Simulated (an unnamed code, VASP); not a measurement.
## PtSeO in VASP and in the unnamed code

File POSCAR:

```
PtSeO
1.0
    3.4379100751      0.0000000000      0.0000000000
   -1.7189550376      2.9773174610      0.0000000000
    0.0000000000      0.0000000000     29.2963762120
Pt O Se
1 1 1
Direct
    0.0000000000      0.0000000000      0.3114578267
    0.3333333333      0.6666666667      0.3434677413
    0.6666666667      0.3333333333      0.2666901228
```

INCAR.step1

```
PREC = Accurate
ENCUT = 520
ISMEAR = 0
SIGMA = 0.01
LREAL = F
LASPH = T
NELM = 100
LDIPOL = T
IDIPOL = 3
DIPOL = 0.5 0.5 0.307
NBANDS = 18
GGA = PE
ALGO = Normal
EDIFF = 1E-4
LWAVE = T
LCHARG = F
```

File INCAR.step2:

```
PREC = Accurate
ENCUT = 520
EDIFF = 1E-7
ISMEAR = 0
SIGMA = 0.01
LREAL = F
LASPH = T
NELM = 100
ALGO = Normal
ISIF = 2
LWAVE = F
LCHARG = F
LDIPOL = T
IDIPOL = 3
DIPOL = 0.5 0.5 0.307
METAGGA = R2SCAN
LMIXTAU = T
NBANDS = 18
ISTART = 1
```

KPOINTS

```
Automatic mesh
0
Gamma
  12 12 1
```

Input for the unnamed code:

```yaml
crystal:
  lattice:
    - [3.4379100751, 0.0, 0.0]
    - [-1.7189550376, 2.977317461, 0.0]
    - [0.0, 0.0, 29.296376212]
  atoms:
    - { symbol: Pt, position: [0.0, 0.0, 0.3114578267] }
    - { symbol: O, position: [0.3333333333, 0.6666666667, 0.3434677413] }
    - { symbol: Se, position: [0.6666666667, 0.3333333333, 0.2666901228] }
  periodic: [true, true, false]
kpoints:
  mp_grid: { grid: [12, 12, 1] }
  band_path:
    path:
      - [0.0, 0.0, 0.0]
      - [0.5, 0.0, 0.0]
      - [0.3333333333, 0.3333333333, 0.0]
      - [-0.135417, 0.265625, 0.0]
    npoints: 1
hamiltonian:
  xc: r2scan
scf:
  occupations: { method: fixed }
  n_extra_bands: 4
output:
  forces: true
  stress: true
  eigenvalues: true
```

Alike in both runs: task single point; functional r2SCAN; k mesh 12 × 12 × 1; no spin polarisation.

|  | VASP | unnamed code |
| --- | --- | --- |
| version | VASP 6.6.1 | unnamed code |
| potentials or method | VASP PAW PBE potentials, release 64 (Pt, O, Se) | plane waves, PAW |
| plane-wave cutoff (eV) | 520 | 500 |
| occupations | gaussian, width 0.01 eV | fixed |
| valence electrons in the cell | 22 | 40 |

The unnamed code gave:

```
gap on the k mesh at the Fermi level (eV) : 1.02
rms of the force components (eV/Å)        : 0.000
```

Problem. Estimate VASP's values.

Solution. gap on the k mesh at the Fermi level (eV): 1.00; rms of the force components (eV/Å): 0.020.

VASP's potentials were made for PBE, not for r2SCAN. Atom by atom the forces differ by 0.020 eV/Å (rms over components). VASP's potentials hold 22 valence electrons a cell and the unnamed code's 40, so a difference there can come from the potentials and not from the codes.

Spin-orbit coupling is off throughout.

How long it took:

- unnamed code: 14 s of wall time on 2 threads of an AMD EPYC 7R13 (Zen 3), started by `dft run input.yaml --threads 2 --pin off --max-ram 20275MiB --backend cpu --events-out ev --progress --plain --runs-dir out`.

Each time is that of a single run on a host shared with other jobs, which can slow it. A time includes anything else that the run computed. The unnamed code was a development build. These times show the scale of the cost.
